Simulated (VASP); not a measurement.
## Ti: single point with r2SCAN

Crystal: Ti.

```
Ti
1.0
     2.85072    0.00000    0.00000
    -1.42536    2.46880    0.00000
     0.00000    0.00000    9.11414
Ti
4
Direct
  0.00000 0.00000 0.00000
  0.00000 0.00000 0.50000
  0.33333 0.66667 0.25000
  0.66667 0.33333 0.75000
```

```yaml
Program: VASP 6.6.1
Task: single point
Functional: r2SCAN
Potentials_or_basis: VASP PAW PBE potentials, release 64 (Ti_sv)
Cutoff: 520 eV
k_mesh: 14 × 14 × 4
Occupations: fermi-dirac, width 0.1 eV
Spin: no spin polarisation
Dipole_correction: no
Further_INCAR_settings: ALGO = Normal; EDIFF = 1e-06; NBANDS = 32
```

| Quantity | Value |
| --- | --- |
| Pressure | 11.6 GPa |
| Band gap on the k mesh | zero (bands 24 and 25 overlap by 1.35 eV) |

Stress tensor (GPa, compression positive):
```
11.70  0.00  0.00
 0.00 11.70  0.00
 0.00  0.00 11.37
```

Levels at points of the mesh, in eV from the Fermi level:
```
           k point  band 22  band 23  band 24  band 25  band 26  band 27
(0.00, 0.00, 0.00)     0.14     0.83     0.83     0.84     0.90     0.90
(0.50, 0.00, 0.00)    -1.40    -1.21    -0.16     0.13     0.78     1.33
(0.00, 0.00, 0.50)     0.19     0.76     0.76     0.98     0.98     0.98
(0.50, 0.00, 0.50)    -1.76    -0.26    -0.26     0.85     0.85     1.17
```

Run time: 4.6 min on 1 thread of Intel(R) Xeon(R) 6975P-C (Granite Rapids), on a shared host, peak memory 0.27 GiB.

Caveat: the cell stands under pressure; the PAW data sets were made with another functional, which shifts forces and pressure a little.
